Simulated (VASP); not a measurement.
# Ru (P6_3/mmc) in VASP: notebook

Ru is run at these levels: PBE; tasks: single point.

Everything below comes from runs of VASP 6.6.1. Logs are shortened: lines on timing, memory, paths and dates and some standing lists are left out, and cuts for length are marked.

**1. The cell of the first run**

Symmetry: P6_3/mmc, No. 194, hexagonal system. The conventional cell has a = 2.720 Å, b = 2.720 Å, c = 4.640 Å, α = 90.00°, β = 90.00°, γ = 120.00°. Ru (site symmetry -6m2) has 12 Ru at 2.72 to 2.80 Å within 3.6 Å.

**2. Single point, PBE**

The input, INCAR:

```
SYSTEM = Ru
ALGO = Fast
EDIFF = 1E-6
ENCUT = 520
GGA = PE
ISIF = 2
ISMEAR = 0
LASPH = .True.
LCHARG = .False.
LREAL = .False.
LWAVE = .False.
NBANDS = 21
NELM = 80
PREC = Accurate
SIGMA = 0.15
```

The input, KPOINTS:

```
k-points
0
Gamma
  18 18 10
  0 0 0
```

The input, POSCAR:

```
Ru
1.0
    2.7197977385      0.0000000000      0.0000000000
   -1.3598988693      2.3554139347      0.0000000000
    0.0000000000      0.0000000000      4.6404000000
Ru
2
Direct
    0.3333333333      0.6666666667      0.2500000000
    0.6666666667      0.3333333333      0.7500000000
```

Potentials or basis: VASP PAW PBE potentials, release 64 (Ru_pv).

Command:

```bash
$ cat potpaw_PBE.64/Ru_pv/POTCAR > POTCAR
$ mpirun -np 1 vasp_std > vasp.out
```

OUTCAR:

```text
SYSTEM = Ru
   EDIFF = 1E-6
   ENCUT = 520
   GGA = PE
   ISIF = 2
   ISMEAR = 0
   LASPH = .True.
   LREAL = .False.
   NELM = 80
   PREC = Accurate

 ion  position               nearest neighbor table
   1  0.333  0.667  0.250-   2 2.80   2 2.80   2 2.80   2 2.80   2 2.80   2 2.80
   2  0.667  0.333  0.750-   1 2.80   1 2.80   1 2.80   1 2.80   1 2.80   1 2.80

  LATTYP: Found a hexagonal cell.
 ALAT       =     2.7197977385
 C/A-ratio  =     1.7061562830

  Lattice vectors:

 A1 = (   2.7197977385,   0.0000000000,   0.0000000000)
 A2 = (  -1.3598988693,   2.3554139347,   0.0000000000)
 A3 = (   0.0000000000,   0.0000000000,   4.6404000000)

Analysis of symmetry for initial positions (statically):
=====================================================================
 Subroutine PRICEL returns:
 Original cell was already a primitive cell.

 Routine SETGRP: Setting up the symmetry group for a
 hexagonal supercell.

 Subroutine GETGRP returns: Found 24 space group operations
 (whereof 12 operations were pure point group operations)
 out of a pool of 24 trial point group operations.

The static configuration has the point symmetry D_3d.
 The point group associated with its full space group is D_6h.

Analysis of symmetry for dynamics (positions and initial velocities):
=====================================================================
 Subroutine PRICEL returns:
 Original cell was already a primitive cell.

 Routine SETGRP: Setting up the symmetry group for a
 hexagonal supercell.

 Subroutine GETGRP returns: Found 24 space group operations
 (whereof 12 operations were pure point group operations)
 out of a pool of 24 trial point group operations.

The dynamic configuration has the point symmetry D_3d.
 The point group associated with its full space group is D_6h.

 Subroutine INISYM returns: Found 24 space group operations
 (whereof 12 operations are pure point group operations),
 and found     1 'primitive' translations

----------------------------------------------------------------------------------------

                                     Primitive cell

  volume of cell :      29.7276

  direct lattice vectors                    reciprocal lattice vectors
     2.719797739  0.000000000  0.000000000     0.367674399  0.212276913  0.000000000
    -1.359898869  2.355413935  0.000000000     0.000000000  0.424553827  0.000000000
     0.000000000  0.000000000  4.640400000     0.000000000  0.000000000  0.215498664

  length of vectors
     2.719797739  2.719797739  4.640400000     0.424553827  0.424553827  0.215498664

  position of ions in fractional coordinates (direct lattice)
     0.333333333  0.666666667  0.250000000
     0.666666667  0.333333333  0.750000000

  ion indices of the primitive-cell ions
   primitive index   ion index
                 1           1
                 2           2

----------------------------------------------------------------------------------------

 KPOINTS: k-points

Automatic generation of k-mesh.
 Grid dimensions read from file:
 generate k-points for:   18   18   10

 Generating k-lattice:

  Cartesian coordinates                     Fractional coordinates (reciprocal lattice)
     0.020426356  0.011793162  0.000000000     0.055555556  0.000000000  0.000000000
     0.000000000  0.023586324  0.000000000     0.000000000  0.055555556  0.000000000
     0.000000000  0.000000000  0.021549866     0.000000000  0.000000000  0.100000000

  Length of vectors
     0.023586324  0.023586324  0.021549866

  Shift w.r.t. Gamma in fractional coordinates (k-lattice)
     0.000000000  0.000000000  0.000000000

 Subroutine IBZKPT returns following result:
 ===========================================

 Found    222 irreducible k-points:

 Following reciprocal coordinates:
            Coordinates               Weight
  0.000000  0.000000  0.000000      1.000000
  0.055556 -0.000000  0.000000      6.000000
  0.111111 -0.000000  0.000000      6.000000
  0.166667 -0.000000  0.000000      6.000000
  0.222222 -0.000000  0.000000      6.000000
  0.277778 -0.000000  0.000000      6.000000
[... 16 lines left out ...]
  0.333333  0.111111  0.000000     12.000000
  0.388889  0.111111  0.000000     12.000000
 [... further k-points ...]
   k-points           NKPTS =    222   k-points in BZ     NKDIM =    222   number of bands    NBANDS=     21
   number of dos      NEDOS =    301   number of ions     NIONS =      2
   total plane-waves  NPLWV =  14400
   dimension x,y,z NGX =    20 NGY =   20 NGZ =   36
   dimension x,y,z NGXF=    40 NGYF=   40 NGZF=   72
   ions per type =               2
   NGX,Y,Z   is equivalent  to a cutoff of  12.22, 12.22, 12.90 a.u.
   NGXF,Y,Z  is equivalent  to a cutoff of  24.45, 24.45, 25.79 a.u.
 SYSTEM =  Ru
   PREC   = accura    normal or accurate (medium, high low for compatibility)
   ISTART =      0    job   : 0-new  1-cont  2-samecut
   ICHARG =      2    charge: 1-file 2-atom 10-const
   ISPIN  =      1    spin polarized calculation?
   LNONCOLLINEAR =      F non collinear calculations
   LSORBIT =      F    spin-orbit coupling
   LASPH  =      T    aspherical Exc in radial PAW
   ENCUT  =  520.0 eV  38.22 Ry    6.18 a.u.   5.06  5.06  8.63*2*pi/ulx,y,z
   NELM   =     80;   NELMIN=  2; NELMDL= -5     # of ELM steps
   EDIFF  = 0.1E-05   stopping-criterion for ELM
   LREAL  =      F    real-space projection
   EDIFFG = 0.1E-04   stopping-criterion for IOM
   NSW    =      0    number of steps for IOM
   IBRION =     -1    ionic relax: 0-MD 1-quasi-New 2-CG
   NFREE  =      0    steps in history (QN), initial steepest desc. (CG)
   ISIF   =      2    stress and relaxation
   ISYM   =      2    0-nonsym 1-usesym 2-fastsym
   POTIM  = 0.5000    time-step for ionic-motion
   TEBEG  =    0.0;   TEEND  =   0.0 temperature during run
   PSTRESS=    0.0 pullay stress
   NELECT =      28.0000    total number of electrons
   NUPDOWN=      -1.0000    fix difference up-down
   EMIN   =  10.00;   EMAX   =-10.00  energy-range for DOS
   EFERMI =   0.00;   METHOD = LEGACY
   ISMEAR =     0;   SIGMA  =   0.15  broadening in eV -4-tet -1-fermi 0-gaus
   EFERMI_NEDOS =   21; number of points for ismear=-14 and -15
   IALGO  =     68    algorithm
   IMIX   =      4    mixing-type and parameters
     AMIX     =   0.40;   BMIX     =  1.00
     AMIX_MAG =   1.60;   BMIX_MAG =  1.00
  volume/ion in A,a.u.               =      14.86       100.31
  Fermi-wavevector in a.u.,A,eV,Ry     =   1.604751  3.032540 35.038090  2.575227
  Thomas-Fermi vector in A             =   2.701206
   LORBIT       =      0    0 simple, 1 ext, 2 COOP (PROOUT), +10 PAW based schemes
   GGA     = PE    functional components
   LHFCALC =     F    Hartree Fock is set to
   AEXX    =    0.0000 exact exchange contribution
   IVDW    =     0    specifies the selected vdW correction
   LEPSILON=     F    determine dielectric tensor
   LRPA    =     F    only Hartree local field effects (RPA)
 non-spin polarized calculation
 RMM-DIIS sequential band-by-band and
 Gauss-broadening in eV      SIGMA  =   0.15
  energy-cutoff  :      520.00
  volume of cell :       29.73
 maximum number of plane-waves:       825
   NGX = 11   NGY = 11   NGZ = 17

 number of electron      28.0000006 magnetization

 Free energy of the ion-electron system (eV)
  ---------------------------------------------------
  ext. energy  EPLUGINS =         0.00000000
  ---------------------------------------------------
  free energy    TOTEN  =       -18.19349114 eV

  energy without entropy =      -18.17516312  energy(sigma->0) =      -18.18432713

 E-fermi :  11.2629     XC(G=0): -13.5622

 val. band max:       11.2539521503   @ k =   0.3889   0.1667   0.3000
 cond. band min:      11.2711375201   @ k =   0.1667  -0.0000   0.4000
 fundamental gap:      0.0171853698
 Fermi energy:        11.2629015871

 k-point     1 :       0.0000    0.0000    0.0000
  band No.  band energies     occupation
      1     -31.9876      2.00000
      2     -31.3014      2.00000
      3     -31.3014      2.00000
      4     -31.2871      2.00000
      5     -31.2178      2.00000
      6     -31.2178      2.00000
[... 13 lines left out ...]
     20      21.8206      0.00000
     21      21.8215      0.00000

 k-point     2 :       0.0556   -0.0000    0.0000
  band No.  band energies     occupation
      1     -31.9800      2.00000
      2     -31.3227      2.00000
      3     -31.3077      2.00000
      4     -31.2891      2.00000
      5     -31.2396      2.00000
      6     -31.2216      2.00000
[... 13 lines left out ...]
     20      21.8206      0.00000
     21      21.8214      0.00000

 k-point     3 :       0.1111   -0.0000    0.0000
  band No.  band energies     occupation
      1     -31.9578      2.00000
      2     -31.3838      2.00000
      3     -31.3255      2.00000
      4     -31.3018      2.00000
      5     -31.2950      2.00000
      6     -31.2328      2.00000
[... 13 lines left out ...]
     20      21.8205      0.00000
     21      21.8214      0.00000

 k-point     4 :       0.1667   -0.0000    0.0000
  band No.  band energies     occupation
      1     -31.9224      2.00000
      2     -31.4773      2.00000
      3     -31.3957      2.00000
      4     -31.3523      2.00000
      5     -31.3052      2.00000
      6     -31.2502      2.00000
[... 13 lines left out ...]
     20      21.8204      0.00000
     21      21.8213      0.00000

 k-point     5 :       0.2222   -0.0000    0.0000
  band No.  band energies     occupation
      1     -31.8764      2.00000
      2     -31.5917      2.00000
      3     -31.5086      2.00000
      4     -31.3845      2.00000
      5     -31.3203      2.00000
      6     -31.2720      2.00000
[... 13 lines left out ...]
     20      21.8204      0.00000
     21      21.8211      0.00000
[... 382 lines left out ...]
     20      21.8206      0.00000
     21      24.1917      0.00000

 k-point    22 :       0.2778    0.1111    0.0000
  band No.  band energies     occupation
      1     -31.8167      2.00000
      2     -31.7509      2.00000
      3     -31.7444      2.00000
      4     -31.4794      2.00000
      5     -31.3734      2.00000
      6     -31.3639      2.00000
[... 13 lines left out ...]
     20      21.8296      0.00000
     21      22.3873      0.00000

 k-point    23 :       0.3333    0.1111    0.0000
  band No.  band energies     occupation
      1     -31.9003      2.00000
      2     -31.8130      2.00000
      3     -31.6982      2.00000
      4     -31.5141      2.00000
      5     -31.4021      2.00000
      6     -31.3868      2.00000
[... 13 lines left out ...]
     20      21.2115      0.00000
     21      24.0871      0.00000

 k-point    24 :       0.3889    0.1111    0.0000
  band No.  band energies     occupation
      1     -31.9546      2.00000
      2     -31.8576      2.00000
      3     -31.6563      2.00000
      4     -31.5365      2.00000
      5     -31.4285      2.00000
      6     -31.4017      2.00000
[... 13 lines left out ...]
     20      21.8011      0.00000
     21      23.4157      0.00000

 [... further k-points ...]
[... 5 lines left out ...]
  --------------------------------------------------------------------------------------
  -------------------------------------------------------------------------------------
  Total       -1.7639539     -1.7639539     -6.9482514      0.0000000      0.0000000     -0.0000000
  in kB      -95.0689148    -95.0689148   -374.4784557      0.0000000      0.0000000     -0.0000000
  external PRESSURE =    -188.2054284 kB  Pullay stress =       0.0000000 kB

 VOLUME and BASIS-vectors are now :
 -----------------------------------------------------------------------------
  energy-cutoff  :      520.00
  volume of cell :       29.73
      direct lattice vectors                 reciprocal lattice vectors
     2.719797739  0.000000000  0.000000000     0.367674399  0.212276913  0.000000000
    -1.359898869  2.355413935  0.000000000     0.000000000  0.424553827  0.000000000
     0.000000000  0.000000000  4.640400000     0.000000000  0.000000000  0.215498664

 POSITION                                       TOTAL-FORCE (eV/Angst)
 -----------------------------------------------------------------------------------
     -0.00000      1.57028      1.16010        -0.000000      0.000000      0.000000
      1.35990      0.78514      3.48030         0.000000     -0.000000      0.000000
 -----------------------------------------------------------------------------------
    total drift:                               -0.000000      0.000000     -0.000000

  FREE ENERGIE OF THE ION-ELECTRON SYSTEM (eV)
  ---------------------------------------------------
  free  energy   TOTEN  =       -18.1934911423 eV

  energy  without entropy=      -18.1751631212  energy(sigma->0) =      -18.18432713
```

Run time: 67 s. Hardware: 1 thread of Intel Xeon Platinum 8488C (Sapphire Rapids), shared host; peak memory 0.22 GiB.

What came out:

- Free energy: -18.1935 eV
- Pressure: -18.8 GPa
- Band gap on the k mesh: zero (bands 14 and 15 overlap by 2.52 eV)

Caveat: the stress differs along the axes, from -37 to -10 GPa.

**3. Single point, PBE**

This run uses another cell than the first one, of 14.99 Å³/atom.

The input, INCAR:

```
SYSTEM = Ru
  ALGO = Fast
  EDIFF = 1E-7
  ENCUT = 520
  GGA = PE
  ISIF = 2
  ISMEAR = 0
  LASPH = .True.
  LCHARG = .False.
  LREAL = .False.
  LWAVE = .False.
  NBANDS = 21
  NELM = 80
  PREC = Accurate
  SIGMA = 0.15
```

KPOINTS is that of step 2.

The input, POSCAR:

```
Ru
1.0
    2.7833000000      0.0000000000      0.0000000000
   -1.3916500000      2.4104085063      0.0000000000
    0.0000000000      0.0000000000      4.4685000000
Ru
2
Direct
    0.3333333333      0.6666666667      0.2500000000
    0.6666666667      0.3333333333      0.7500000000
```

Potentials or basis: VASP PAW PBE potentials, release 64 (Ru_pv).

Command:

```bash
$ cat potpaw_PBE.64/Ru_pv/POTCAR > POTCAR
$ mpirun -np 1 vasp_std > vasp.out
```

Run time: 71 s. Hardware: 1 thread of Intel Xeon Platinum 8488C (Sapphire Rapids), shared host; peak memory 0.23 GiB.

It converged, with:

| Property | Result |
| --- | --- |
| Free energy | -18.2905 eV |
| Pressure | -21.7 GPa |
| Band gap on the k mesh | zero (bands 14 and 15 overlap by 2.65 eV) |

Stress tensor (GPa, compression positive):
```
-19.49   0.00   0.00
  0.00 -19.49   0.00
  0.00   0.00 -26.16
```

Levels at points of the mesh, in eV from the Fermi level:
| k point | band 10 | band 11 | band 12 | band 13 | band 14 | band 15 | band 16 | band 17 | band 18 | band 19 |
| --- | --- | --- | --- | --- | --- | --- | --- | --- | --- | --- |
| (0.00, 0.00, 0.00) | -2.21 | -2.20 | -1.66 | -1.66 | -1.10 | -1.10 | 1.02 | 1.02 | 1.07 | 8.97 |
| (0.50, 0.00, 0.00) | -2.50 | -1.88 | -1.56 | -1.39 | 1.28 | 1.56 | 1.60 | 3.60 | 5.49 | 10.20 |
| (0.00, 0.00, 0.50) | -2.46 | -2.33 | -2.33 | -2.33 | -2.33 | 0.45 | 0.45 | 0.45 | 0.45 | 10.56 |
| (0.50, 0.00, 0.50) | -3.95 | -0.86 | -0.86 | 0.41 | 0.41 | 1.48 | 1.48 | 3.06 | 3.06 | 9.47 |

Caveat: the stress differs along the axes, from -26 to -19 GPa.

**4. Single point, PBE**

This run uses another cell than the first one, of 15.13 Å³/atom.

The input, INCAR:

```
SYSTEM = Ru
PREC = Accurate
ENCUT = 520
EDIFF = 1E-6
ISMEAR = 0
SIGMA = 0.15
LREAL = .FALSE.
LASPH = .TRUE.
NELM = 100
ALGO = Fast
ISIF = 2
LWAVE = .FALSE.
LCHARG = .FALSE.
GGA = PE
NBANDS = 21
```

The input, KPOINTS:

```
regular mesh
0
G
  18 18 10
  0 0 0
```

The input, POSCAR:

```
Ru
1.0
    2.9102000000      0.0000000000      0.0000000000
   -1.4551000000      2.5203071301      0.0000000000
    0.0000000000      0.0000000000      4.1248000000
Ru
2
Direct
    0.3333333333      0.6666666667      0.2500000000
    0.6666666667      0.3333333333      0.7500000000
```

Command:

```bash
$ cat potpaw_PBE.64/Ru_pv/POTCAR > POTCAR
$ mpirun -np 1 vasp_std > vasp.out
```

Run time: 57 s. Hardware: 1 thread of Intel Xeon Platinum 8488C (Sapphire Rapids), shared host; peak memory 0.23 GiB.

Results (log left out):

```yaml
Free_energy: -18.0636 eV
Pressure: -19.2 GPa
Band_gap_on_the_k_mesh: zero (bands 14 and 15 overlap by 2.37 eV)
```

Stress tensor (GPa, compression positive):
```
-28.93   0.00   0.00
  0.00 -28.93   0.00
  0.00   0.00   0.19
```

Levels at points of the mesh, in eV from the Fermi level:
| k point | band 12 | band 13 | band 14 | band 15 | band 16 | band 17 |
| --- | --- | --- | --- | --- | --- | --- |
| (0.00, 0.00, 0.00) | -1.93 | -1.56 | -1.56 | -1.21 | 0.99 | 0.99 |
| (0.50, 0.00, 0.00) | -1.30 | -0.79 | 0.56 | 1.17 | 1.95 | 3.16 |
| (0.00, 0.00, 0.50) | -2.80 | -1.88 | -1.88 | 0.58 | 0.58 | 0.58 |
| (0.50, 0.00, 0.50) | -1.31 | 0.26 | 0.26 | 0.98 | 0.98 | 2.85 |

Caveat: the stress differs along the axes, from -29 to 0 GPa.

**5. Single point, PBE**

This run uses another cell than the first one, of 15.08 Å³/atom.

The input, INCAR:

```
SYSTEM = Ru
PREC = Accurate ; ENCUT = 520
EDIFF = 1E-6 ; ISMEAR = 0
SIGMA = 0.15 ; LREAL = .FALSE.
LASPH = .TRUE. ; NELM = 60
ALGO = Fast ; ISIF = 2
LWAVE = .FALSE. ; LCHARG = .FALSE.
GGA = PE ; NBANDS = 21
```

KPOINTS is that of step 4.

The input, POSCAR:

```
Ru
1.0
    2.8467000000      0.0000000000      0.0000000000
   -1.4233500000      2.4653145169      0.0000000000
    0.0000000000      0.0000000000      4.2966597850
Ru
2
Direct
    0.3333333333      0.6666666667      0.2500000000
    0.6666666667      0.3333333333      0.7500000000
```

Command:

```bash
$ cat potpaw_PBE.64/Ru_pv/POTCAR > POTCAR
$ mpirun -np 1 vasp_std > vasp.out
```

Wall time 57 s (1 thread of Intel Xeon Platinum 8488C (Sapphire Rapids), shared host); peak memory 0.23 GiB.

It converged, with:

```yaml
Free_energy: -18.2433 eV
Pressure: -21.8 GPa
Band_gap_on_the_k_mesh: zero (bands 14 and 15 overlap by 2.70 eV)
```

Stress tensor (GPa, compression positive):
```
-25.90   0.00   0.00
  0.00 -25.90   0.00
  0.00   0.00 -13.47
```

Levels at points of the mesh, in eV from the Fermi level:
| k point | band 12 | band 13 | band 14 | band 15 | band 16 | band 17 |
| --- | --- | --- | --- | --- | --- | --- |
| (0.00, 0.00, 0.00) | -1.60 | -1.60 | -1.51 | -1.51 | 1.00 | 1.00 |
| (0.50, 0.00, 0.00) | -1.58 | -1.10 | 0.92 | 1.37 | 1.76 | 3.40 |
| (0.00, 0.00, 0.50) | -2.53 | -2.17 | -2.17 | 0.48 | 0.48 | 0.48 |
| (0.50, 0.00, 0.50) | -1.07 | 0.35 | 0.35 | 1.21 | 1.21 | 2.97 |

Caveat: the stress differs along the axes, from -26 to -13 GPa.

[end of part 1 of 2]
